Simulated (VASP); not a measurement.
# Pd (Fm-3m) in VASP: a series of runs

Pd is run at these levels: PBE; tasks: single point.

All numbers are computed with VASP 6.6.1; they aren't measurements. Logs are shortened: lines on timing, memory, paths and dates and some standing lists are left out, and cuts for length are marked.

### Step 1. The cell of the first run

It takes space group Fm-3m (No. 225, cubic). Conventional cell: a = 3.865 Å, b = 3.865 Å, c = 3.865 Å, α = 90.00°, β = 90.00°, γ = 90.00°. Pd (site symmetry m-3m) has 12 Pd at 2.73 Å within 3.6 Å.

### Step 2. Single point, PBE (14.43 Å³/atom)

Input file INCAR:

```
ALGO = Normal
EDIFF = 1E-6
ENCUT = 520
GGA = PE
ISIF = 2
ISMEAR = -1
LASPH = True
LCHARG = False
LREAL = False
LWAVE = False
NBANDS = 11
NELM = 100
PREC = Accurate
SIGMA = 0.08
```

Input file KPOINTS:

```
k-points
0
Gamma
  19 19 19
```

Input file POSCAR:

```
Pd
1.0
    0.0000000000      1.9324327464      1.9324327464
    1.9324327464      0.0000000000      1.9324327464
    1.9324327464      1.9324327464      0.0000000000
Pd
1
Direct
    0.0000000000      0.0000000000      0.0000000000
```

Potentials or basis: VASP PAW PBE potentials, release 64 (Pd).

The run is started by

```
$ cat potpaw_PBE.64/Pd/POTCAR > POTCAR
$ mpirun -np 1 vasp_std > vasp.out
```

OUTCAR:

```text
EDIFF = 1E-6
   ENCUT = 520
   GGA = PE
   ISIF = 2
   ISMEAR = -1
   LASPH = True
   LREAL = False
   NELM = 100
   PREC = Accurate

 ion  position               nearest neighbor table
   1  0.000  0.000  0.000-

  LATTYP: Found a face centered cubic cell.
 ALAT       =     3.8648654928

  Lattice vectors:

 A1 = (   0.0000000000,   1.9324327464,   1.9324327464)
 A2 = (   1.9324327464,   0.0000000000,   1.9324327464)
 A3 = (   1.9324327464,   1.9324327464,   0.0000000000)

Analysis of symmetry for initial positions (statically):
=====================================================================
 Subroutine PRICEL returns:
 Original cell was already a primitive cell.

 Routine SETGRP: Setting up the symmetry group for a
 face centered cubic supercell.

 Subroutine GETGRP returns: Found 48 space group operations
 (whereof 48 operations were pure point group operations)
 out of a pool of 48 trial point group operations.

The static configuration has the point symmetry O_h .

Analysis of symmetry for dynamics (positions and initial velocities):
=====================================================================
 Subroutine PRICEL returns:
 Original cell was already a primitive cell.

 Routine SETGRP: Setting up the symmetry group for a
 face centered cubic supercell.

 Subroutine GETGRP returns: Found 48 space group operations
 (whereof 48 operations were pure point group operations)
 out of a pool of 48 trial point group operations.

The dynamic configuration has the point symmetry O_h .

 Subroutine INISYM returns: Found 48 space group operations
 (whereof 48 operations are pure point group operations),
 and found     1 'primitive' translations

----------------------------------------------------------------------------------------

                                     Primitive cell

  volume of cell :      14.4326

  direct lattice vectors                    reciprocal lattice vectors
     0.000000000  1.932432746  1.932432746    -0.258741217  0.258741217  0.258741217
     1.932432746  0.000000000  1.932432746     0.258741217 -0.258741217  0.258741217
     1.932432746  1.932432746  0.000000000     0.258741217  0.258741217 -0.258741217

  length of vectors
     2.732872598  2.732872598  2.732872598     0.448152933  0.448152933  0.448152933

  position of ions in fractional coordinates (direct lattice)
     0.000000000  0.000000000  0.000000000

  ion indices of the primitive-cell ions
   primitive index   ion index
                 1           1

----------------------------------------------------------------------------------------

 KPOINTS: k-points

Automatic generation of k-mesh.
 Grid dimensions read from file:
 generate k-points for:   19   19   19

 Generating k-lattice:

  Cartesian coordinates                     Fractional coordinates (reciprocal lattice)
    -0.013617959  0.013617959  0.013617959     0.052631579  0.000000000  0.000000000
     0.013617959 -0.013617959  0.013617959     0.000000000  0.052631579  0.000000000
     0.013617959  0.013617959 -0.013617959     0.000000000  0.000000000  0.052631579

  Length of vectors
     0.023586996  0.023586996  0.023586996

  Shift w.r.t. Gamma in fractional coordinates (k-lattice)
     0.000000000  0.000000000  0.000000000

 Subroutine IBZKPT returns following result:
 ===========================================

 Found    220 irreducible k-points:

 Following reciprocal coordinates:
            Coordinates               Weight
  0.000000  0.000000  0.000000      1.000000
  0.052632  0.000000  0.000000      8.000000
  0.105263  0.000000  0.000000      8.000000
  0.157895  0.000000  0.000000      8.000000
  0.210526  0.000000  0.000000      8.000000
  0.263158  0.000000  0.000000      8.000000
[... 16 lines left out ...]
 -0.315789  0.052632  0.000000     24.000000
 -0.263158  0.052632  0.000000     24.000000
 [... further k-points ...]
   k-points           NKPTS =    220   k-points in BZ     NKDIM =    220   number of bands    NBANDS=     11
   number of dos      NEDOS =    301   number of ions     NIONS =      1
   total plane-waves  NPLWV =   8000
   dimension x,y,z NGX =    20 NGY =   20 NGZ =   20
   dimension x,y,z NGXF=    40 NGYF=   40 NGZF=   40
   ions per type =               1
   NGX,Y,Z   is equivalent  to a cutoff of  12.17, 12.17, 12.17 a.u.
   NGXF,Y,Z  is equivalent  to a cutoff of  24.33, 24.33, 24.33 a.u.
 SYSTEM =  unknown system
   PREC   = accura    normal or accurate (medium, high low for compatibility)
   ISTART =      0    job   : 0-new  1-cont  2-samecut
   ICHARG =      2    charge: 1-file 2-atom 10-const
   ISPIN  =      1    spin polarized calculation?
   LNONCOLLINEAR =      F non collinear calculations
   LSORBIT =      F    spin-orbit coupling
   LASPH  =      T    aspherical Exc in radial PAW
   ENCUT  =  520.0 eV  38.22 Ry    6.18 a.u.   5.08  5.08  5.08*2*pi/ulx,y,z
   NELM   =    100;   NELMIN=  2; NELMDL= -5     # of ELM steps
   EDIFF  = 0.1E-05   stopping-criterion for ELM
   LREAL  =      F    real-space projection
   EDIFFG = 0.1E-04   stopping-criterion for IOM
   NSW    =      0    number of steps for IOM
   IBRION =     -1    ionic relax: 0-MD 1-quasi-New 2-CG
   NFREE  =      0    steps in history (QN), initial steepest desc. (CG)
   ISIF   =      2    stress and relaxation
   ISYM   =      2    0-nonsym 1-usesym 2-fastsym
   POTIM  = 0.5000    time-step for ionic-motion
   TEBEG  =    0.0;   TEEND  =   0.0 temperature during run
   PSTRESS=    0.0 pullay stress
   NELECT =      10.0000    total number of electrons
   NUPDOWN=      -1.0000    fix difference up-down
   EMIN   =  10.00;   EMAX   =-10.00  energy-range for DOS
   EFERMI =   0.00;   METHOD = LEGACY
   ISMEAR =    -1;   SIGMA  =   0.08  broadening in eV -4-tet -1-fermi 0-gaus
   EFERMI_NEDOS =   21; number of points for ismear=-14 and -15
   IALGO  =     38    algorithm
   IMIX   =      4    mixing-type and parameters
     AMIX     =   0.40;   BMIX     =  1.00
     AMIX_MAG =   1.60;   BMIX_MAG =  1.00
  volume/ion in A,a.u.               =      14.43        97.40
  Fermi-wavevector in a.u.,A,eV,Ry     =   1.448640  2.737532 28.552609  2.098558
  Thomas-Fermi vector in A             =   2.566458
   LORBIT       =      0    0 simple, 1 ext, 2 COOP (PROOUT), +10 PAW based schemes
   GGA     = PE    functional components
   LHFCALC =     F    Hartree Fock is set to
   AEXX    =    0.0000 exact exchange contribution
   IVDW    =     0    specifies the selected vdW correction
   LEPSILON=     F    determine dielectric tensor
   LRPA    =     F    only Hartree local field effects (RPA)
 non-spin polarized calculation
  energy-cutoff  :      520.00
  volume of cell :       14.43
 maximum number of plane-waves:       397
   NGX = 11   NGY = 11   NGZ = 11

 number of electron      10.0000003 magnetization

 Free energy of the ion-electron system (eV)
  ---------------------------------------------------
  ext. energy  EPLUGINS =         0.00000000
  ---------------------------------------------------
  free energy    TOTEN  =        -5.20904668 eV

  energy without entropy =       -5.16557664  energy(sigma->0) =       -5.18731166

 E-fermi :  10.1832     XC(G=0): -13.3210

 val. band max:       10.1788353484   @ k =   0.4211   0.4211   0.0000
 cond. band min:      10.1867323297   @ k =   0.4737   0.1579   0.0000
 fundamental gap:      0.0078969813
 Fermi energy:        10.1832486504

 k-point     1 :       0.0000    0.0000    0.0000
  band No.  band energies     occupation
      1       2.8459      2.00000
      2       7.2203      2.00000
      3       7.2203      2.00000
      4       7.2203      2.00000
      5       8.8877      2.00000
      6       8.8877      2.00000
      7      27.3574      0.00000
      8      32.2579      0.00000
      9      32.2579      0.00000
     10      32.2579      0.00000
     11      36.3110      0.00000

 k-point     2 :       0.0526    0.0000    0.0000
  band No.  band energies     occupation
      1       2.9489      2.00000
      2       7.1824      2.00000
      3       7.2568      2.00000
      4       7.2568      2.00000
      5       8.8697      2.00000
      6       8.8697      2.00000
      7      27.4730      0.00000
      8      31.5650      0.00000
      9      32.3808      0.00000
     10      32.3808      0.00000
     11      36.3452      0.00000

 k-point     3 :       0.1053    0.0000    0.0000
  band No.  band energies     occupation
      1       3.2476      2.00000
      2       7.0860      2.00000
      3       7.3537      2.00000
      4       7.3537      2.00000
      5       8.8299      2.00000
      6       8.8299      2.00000
      7      27.7515      0.00000
      8      30.1224      0.00000
      9      32.7328      0.00000
     10      32.7328      0.00000
     11      36.3712      0.00000

 k-point     4 :       0.1579    0.0000    0.0000
  band No.  band energies     occupation
      1       3.7038      2.00000
      2       6.9865      2.00000
      3       7.4689      2.00000
      4       7.4689      2.00000
      5       8.8145      2.00000
      6       8.8145      2.00000
      7      27.7209      0.00000
      8      28.8039      0.00000
      9      33.2591      0.00000
     10      33.2591      0.00000
     11      36.4578      0.00000

 k-point     5 :       0.2105    0.0000    0.0000
  band No.  band energies     occupation
      1       4.2239      2.00000
      2       6.9966      2.00000
      3       7.5337      2.00000
      4       7.5337      2.00000
      5       8.8942      2.00000
      6       8.8942      2.00000
      7      26.2635      0.00000
      8      28.6098      0.00000
      9      33.8318      0.00000
     10      33.8318      0.00000
     11      36.1401      0.00000

 k-point     6 :       0.2632    0.0000    0.0000
  band No.  band energies     occupation
      1       4.6316      2.00000
      2       7.3049      2.00000
      3       7.5062      2.00000
      4       7.5062      2.00000
      5       9.1060      2.00000
      6       9.1060      2.00000
      7      24.3917      0.00000
      8      28.3620      0.00000
      9      34.0918      0.00000
     10      34.0918      0.00000
     11      36.1847      0.00000

 k-point     7 :       0.3158    0.0000    0.0000
  band No.  band energies     occupation
      1       4.7950      2.00000
      2       7.4146      2.00000
      3       7.4146      2.00000
      4       8.0375      2.00000
      5       9.4065      1.99988
      6       9.4065      1.99988
      7      22.4495      0.00000
      8      27.8691      0.00000
      9      33.5430      0.00000
     10      33.5430      0.00000
     11      36.6723      0.00000

 k-point     8 :       0.3684    0.0000    0.0000
  band No.  band energies     occupation
      1       4.7895      2.00000
      2       7.3082      2.00000
      3       7.3082      2.00000
      4       9.0788      2.00000
      5       9.7194      1.99395
      6       9.7194      1.99395
      7      20.5589      0.00000
      8      27.3502      0.00000
      9      32.6537      0.00000
     10      32.6537      0.00000
     11      36.3385      0.00000
[... 141 lines left out ...]
 k-point    19 :       0.4737    0.0526    0.0000
  band No.  band energies     occupation
      1       4.7744      2.00000
      2       7.1225      2.00000
      3       7.2513      2.00000
      4       9.4767      1.99971
      5      10.1343      1.29697
      6      11.4189      0.00000
      7      18.0838      0.00000
      8      26.8675      0.00000
      9      31.1811      0.00000
     10      31.3612      0.00000
     11      36.3592      0.00000

 k-point    20 :      -0.4737    0.0526    0.0000
  band No.  band energies     occupation
      1       4.7609      2.00000
      2       7.1132      2.00000
      3       7.2265      2.00000
      4       9.6248      1.99814
      5      10.1105      1.42574
      6      11.7155      0.00000
      7      17.6710      0.00000
      8      26.7950      0.00000
      9      30.9708      0.00000
     10      31.3445      0.00000
     11      36.3586      0.00000

 k-point    21 :      -0.4211    0.0526    0.0000
  band No.  band energies     occupation
      1       4.7899      2.00000
      2       7.1553      2.00000
      3       7.2504      2.00000
      4       9.4682      1.99974
      5       9.9429      1.90557
      6      11.2335      0.00000
      7      18.4642      0.00000
      8      26.9255      0.00000
      9      30.9545      0.00000
     10      31.8996      0.00000
     11      36.3555      0.00000

 k-point    22 :      -0.3684    0.0526    0.0000
  band No.  band energies     occupation
      1       4.8467      2.00000
      2       7.2402      2.00000
      3       7.3200      2.00000
      4       8.9333      2.00000
      5       9.6612      1.99707
      6      10.5200      0.02926
      7      20.0036      0.00000
      8      27.2449      0.00000
      9      31.2747      0.00000
     10      32.8294      0.00000
     11      36.3452      0.00000

 k-point    23 :      -0.3158    0.0526    0.0000
  band No.  band energies     occupation
      1       4.8839      2.00000
      2       7.3468      2.00000
      3       7.4227      2.00000
      4       8.1184      2.00000
      5       9.3174      1.99996
      6       9.9689      1.87159
      7      21.8552      0.00000
      8      27.7077      0.00000
      9      31.8325      0.00000
     10      34.0792      0.00000
     11      36.1526      0.00000

 k-point    24 :      -0.2632    0.0526    0.0000
  band No.  band energies     occupation
      1       4.7976      2.00000
      2       7.2991      2.00000
      3       7.5304      2.00000
      4       7.5321      2.00000
      5       8.9783      2.00000
      6       9.5461      1.99931
      7      23.8032      0.00000
      8      28.2043      0.00000
      9      32.4406      0.00000
     10      35.3217      0.00000
     11      35.4904      0.00000

 [... further k-points ...]
[... 5 lines left out ...]
  --------------------------------------------------------------------------------------
  -------------------------------------------------------------------------------------
  Total        1.0649932      1.0649932      1.0649932      0.0000000      0.0000000      0.0000000
  in kB      118.2263473    118.2263473    118.2263473      0.0000000      0.0000000      0.0000000
  external PRESSURE =     118.2263473 kB  Pullay stress =       0.0000000 kB

 VOLUME and BASIS-vectors are now :
 -----------------------------------------------------------------------------
  energy-cutoff  :      520.00
  volume of cell :       14.43
      direct lattice vectors                 reciprocal lattice vectors
     0.000000000  1.932432746  1.932432746    -0.258741217  0.258741217  0.258741217
     1.932432746  0.000000000  1.932432746     0.258741217 -0.258741217  0.258741217
     1.932432746  1.932432746  0.000000000     0.258741217  0.258741217 -0.258741217

 POSITION                                       TOTAL-FORCE (eV/Angst)
 -----------------------------------------------------------------------------------
      0.00000      0.00000      0.00000         0.000000     -0.000000      0.000000
 -----------------------------------------------------------------------------------
    total drift:                                0.000000      0.000000      0.000000

  FREE ENERGIE OF THE ION-ELECTRON SYSTEM (eV)
  ---------------------------------------------------
  free  energy   TOTEN  =        -5.2090466834 eV

  energy  without entropy=       -5.1655766369  energy(sigma->0) =       -5.18731166
```

Run time: 22 s. Hardware: 1 thread of Intel Xeon Platinum 8259CL at 2.50GHz (Skylake/Cascade Lake), shared host; peak memory 0.15 GiB.

Results:

* Free energy: -5.2090 eV
* Pressure: 11.8 GPa
* Band gap on the k mesh: zero (bands 5 and 6 overlap by 1.63 eV)

Caveat: the cell stands under pressure.

### Step 3. Single point, PBE (15.04 Å³/atom)

This run uses another cell than the first one, of 15.04 Å³/atom.

Input file INCAR:

```
SYSTEM = Pd
PREC = Accurate
ENCUT = 520
EDIFF = 1E-6
ISMEAR = -1
SIGMA = 0.08
LREAL = .False.
LASPH = .True.
NELM = 80
ALGO = Normal
ISIF = 2
LWAVE = .False.
LCHARG = .False.
GGA = PE
NBANDS = 11
```

Input file KPOINTS:

```
Automatic mesh
0
Gamma
  19 19 19
  0 0 0
```

Input file POSCAR:

```
Pd
1.0
    0.0000000000      1.9591159793      1.9591159793
    1.9591159793      0.0000000000      1.9591159793
    1.9591159793      1.9591159793      0.0000000000
Pd
1
Direct
    0.0000000000      0.0000000000      0.0000000000
```

Potentials or basis: VASP PAW PBE potentials, release 64 (Pd).

The run is started by

```
$ cat potpaw_PBE.64/Pd/POTCAR > POTCAR
$ mpirun -np 1 vasp_std > vasp.out
```

It took 23 s on 1 thread of Intel Xeon Platinum 8259CL at 2.50GHz (Skylake/Cascade Lake), shared host; peak memory 0.16 GiB.

It converged, with:

```yaml
Free_energy: -5.2374 eV
Pressure: 3.3 GPa
Band_gap_on_the_k_mesh: zero (bands 5 and 6 overlap by 1.52 eV)
```

Levels at points of the mesh, in eV from the Fermi level:
| k point | band 3 | band 4 | band 5 | band 6 | band 7 | band 8 |
| --- | --- | --- | --- | --- | --- | --- |
| (0.00, 0.00, 0.00) | -2.77 | -2.77 | -1.22 | -1.22 | 17.16 | 21.82 |

Caveat: the cell stands under pressure.
